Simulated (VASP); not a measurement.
# WS3 in VASP: notebook, part 2 of 2

VASP 6.6.1.

### 4 Single point, PBE+D3(BJ), collinear spin

File INCAR:

```
SYSTEM = WS3
PREC = Accurate ; ENCUT = 400
EDIFF = 1E-6 ; ISMEAR = 0
SIGMA = 0.05 ; LREAL = .FALSE.
LASPH = .TRUE. ; NELM = 200
ALGO = Normal ; ISIF = 2
LWAVE = .FALSE. ; LCHARG = .FALSE.
ISPIN = 2 ; MAGMOM = 0 0 0 2
LORBIT = 11 ; LMAXMIX = 4
LDIPOL = .TRUE. ; IDIPOL = 3
DIPOL = 0.5 0.5 0.362 ; GGA = PE
IVDW = 12 ; NBANDS = 28
GGA_COMPAT = .FALSE. ; NELMDL = -8
```

File KPOINTS:

```
Automatic mesh
0
G
  9 9 1
  0 0 0
```

File POSCAR:

```
WS3
1.0
    3.1595943651      0.0000000000      0.0000000000
   -1.5797971825      2.7362889858      0.0000000000
    0.0000000000      0.0000000000     18.6518813475
W S
1 3
Direct
    0.0000000000      0.0000000000      0.2989478954
    0.3333333333      0.6666666667      0.3834402125
    0.3333333333      0.6666666667      0.2144555783
    1.0000000000      1.0000000000      0.5499070818
```

Potentials or basis: VASP PAW PBE potentials, release 64 (W_sv, S).

Launch:

```sh
$ cat potpaw_PBE.64/W_sv/POTCAR potpaw_PBE.64/S/POTCAR > POTCAR
$ mpirun -np 1 vasp_std > vasp.out
```

OUTCAR:

```text
SYSTEM = WS3
   PREC = Accurate
   ENCUT = 400
   EDIFF = 1E-6
   ISMEAR = 0
   LREAL = .FALSE.
   LASPH = .TRUE.
   NELM = 200
   ISIF = 2
   ISPIN = 2
   LORBIT = 11
   GGA = PE
   IVDW = 12
   NELMDL = -8
 IVDW          = 12

 ion  position               nearest neighbor table
   1  0.000  0.000  0.299-   2 2.41   3 2.41   2 2.41   3 2.41   2 2.41   3 2.41
   2  0.333  0.667  0.383-   1 2.41   1 2.41   1 2.41
   3  0.333  0.667  0.214-   1 2.41   1 2.41   1 2.41
   4  0.000  0.000  0.550-

  LATTYP: Found a hexagonal cell.
 ALAT       =     3.1595943651
 C/A-ratio  =     5.9032518710

  Lattice vectors:

 A1 = (   3.1595943651,   0.0000000000,   0.0000000000)
 A2 = (  -1.5797971825,   2.7362889858,   0.0000000000)
 A3 = (   0.0000000000,   0.0000000000,  18.6518813475)

Analysis of symmetry for initial positions (statically):
=====================================================================
 Subroutine PRICEL returns:
 Original cell was already a primitive cell.

 Routine SETGRP: Setting up the symmetry group for a
 hexagonal supercell.

 Subroutine GETGRP returns: Found  6 space group operations
 (whereof  6 operations were pure point group operations)
 out of a pool of 24 trial point group operations.

The static configuration has the point symmetry C_3v.

Analysis of symmetry for dynamics (positions and initial velocities):
=====================================================================
 Subroutine PRICEL returns:
 Original cell was already a primitive cell.

 Routine SETGRP: Setting up the symmetry group for a
 hexagonal supercell.

 Subroutine GETGRP returns: Found  6 space group operations
 (whereof  6 operations were pure point group operations)
 out of a pool of 24 trial point group operations.

The dynamic configuration has the point symmetry C_3v.

Analysis of structural, dynamic, and magnetic symmetry:
=====================================================================
[... 158 lines left out ...]
 fundamental gap:      0.0337891466
 Fermi energy:        -0.6343301536

 spin component 1

 k-point     1 :       0.0000    0.0000    0.0000
  band No.  band energies     occupation
      1     -74.6944      1.00000
      2     -38.9594      1.00000
      3     -38.7652      1.00000
      4     -38.7652      1.00000
      5     -15.4886      1.00000
      6     -13.8859      1.00000
[... 361 lines left out ...]
     27      10.1458      0.00000
     28      10.7517      0.00000
 Fermi energy:        -0.6343301536

 spin component 2

 k-point     1 :       0.0000    0.0000    0.0000
  band No.  band energies     occupation
      1     -74.6841      1.00000
      2     -38.9377      1.00000
      3     -38.7553      1.00000
      4     -38.7553      1.00000
      5     -15.4812      1.00000
      6     -13.8658      1.00000
[... 361 lines left out ...]
     27      10.1964      0.00000
     28      10.7600      0.00000

------------------------ aborting loop because EDIFF is reached ----------------------------------------

 vacuum level on the upper side and lower side of the slab       (xc-potential included)         0.579        -0.577

 Edisp (eV)   -1.22764

 E8    (eV) :    -0.5276

  FORCE on cell =-STRESS in cart. coord.  units (eV):
  Direction    XX          YY          ZZ          XY          YZ          ZX
  --------------------------------------------------------------------------------------
  -------------------------------------------------------------------------------------
  Total      -2.98397    -2.98397    -0.17663    -0.00000     0.00000    -0.00000
  in kB     -29.64756   -29.64756    -1.75492    -0.00000     0.00000    -0.00000
  external pressure =      -20.35 kB  Pullay stress =        0.00 kB

 VOLUME and BASIS-vectors are now :
 -----------------------------------------------------------------------------
  energy-cutoff  :      400.00
  volume of cell :      161.26
      direct lattice vectors                 reciprocal lattice vectors
     3.159594365  0.000000000  0.000000000     0.316496323  0.182729238  0.000000000
    -1.579797182  2.736288986  0.000000000     0.000000000  0.365458475  0.000000000
     0.000000000  0.000000000 18.651881348     0.000000000  0.000000000  0.053613895

 POSITION                                       TOTAL-FORCE (eV/Angst)
 -----------------------------------------------------------------------------------
      0.00000      0.00000      5.57594         0.000000     -0.000000      0.061728
     -0.00000      1.82419      7.15188        -0.000000      0.000000     -0.074575
     -0.00000      1.82419      4.00000        -0.000000     -0.000000      0.010291
      0.00000      0.00000     10.25680         0.000000     -0.000000      0.002555
 -----------------------------------------------------------------------------------
    total drift:                                0.000000     -0.000000      0.000171

  FREE ENERGIE OF THE ION-ELECTRON SYSTEM (eV)
  ---------------------------------------------------
  free  energy   TOTEN  =       -27.0218959038 eV

  energy  without entropy=      -27.0165216751  energy(sigma->0) =      -27.01920879

 vacuum level on the upper side and lower side of the slab         6.313         4.966

 total charge

# of ion       s       p       d       tot
------------------------------------------
    1        2.321   6.330   3.373  12.025
    2        1.367   2.346   0.000   3.713
    3        1.358   2.365   0.000   3.723
    4        1.418   2.015   0.000   3.434
--------------------------------------------------
tot          6.465  13.056   3.373  22.894

 magnetization (x)

# of ion       s       p       d       tot
------------------------------------------
    1        0.001   0.001   0.022   0.023
    2        0.001   0.008   0.000   0.009
    3        0.000  -0.000   0.000  -0.000
    4        0.012   0.383   0.000   0.395
--------------------------------------------------
tot          0.014   0.392   0.022   0.428
```

It took 2.2 min on 1 thread of Intel Xeon Platinum 8488C (Sapphire Rapids), shared host; peak memory 0.34 GiB.

What came out:

```yaml
Free_energy: -27.0219 eV
Largest_force: 0.075 eV/Å
Net_moment: 0.68 μB per cell
Site_moments: W +0.02; S +0.01, -0.00, +0.40 μB
Valence_electrons_inside_the_program's_atomic_spheres: W 12.03; S 3.71, 3.72, 3.43
Dispersion_energy_per_atom: -0.307 eV
```

Forces in eV/Å, atoms in the order of the input:
```
W    0.000  0.000  0.062
S    0.000  0.000 -0.075
S    0.000  0.000  0.010
S    0.000  0.000  0.003
```

Caveat: a moment this small can come from the mesh or the smearing; spin-orbit coupling is left out, which moves the levels of the heavy elements.

### 5 The runs side by side

| cell | gap on the mesh (eV) | moment (μB) | largest force (eV/Å) |
| --- | --- | --- | --- |
| as given, atomic positions A | 0.62 | 0.00 | 0.27 |
| as given, atomic positions B | none | 0.72 | 0.12 |
| as given, atomic positions C | none | 0.68 | 0.07 |

Alike in all rows: task single point; level PBE+D3(BJ); potentials or basis VASP PAW PBE potentials, release 64 (W_sv, S); spin collinear; k mesh 9 × 9 × 1; cutoff (eV) 400; smearing gaussian 0.05 eV.

Caveats: spin-orbit coupling is left out, which moves the levels of the heavy elements; a moment this small can come from the mesh or the smearing (at least some runs).

Total energies depend on the potentials used, so only differences within one code and one set of settings carry meaning.

The gap in the log of VASP goes by the Fermi energy; the results here count the filled bands.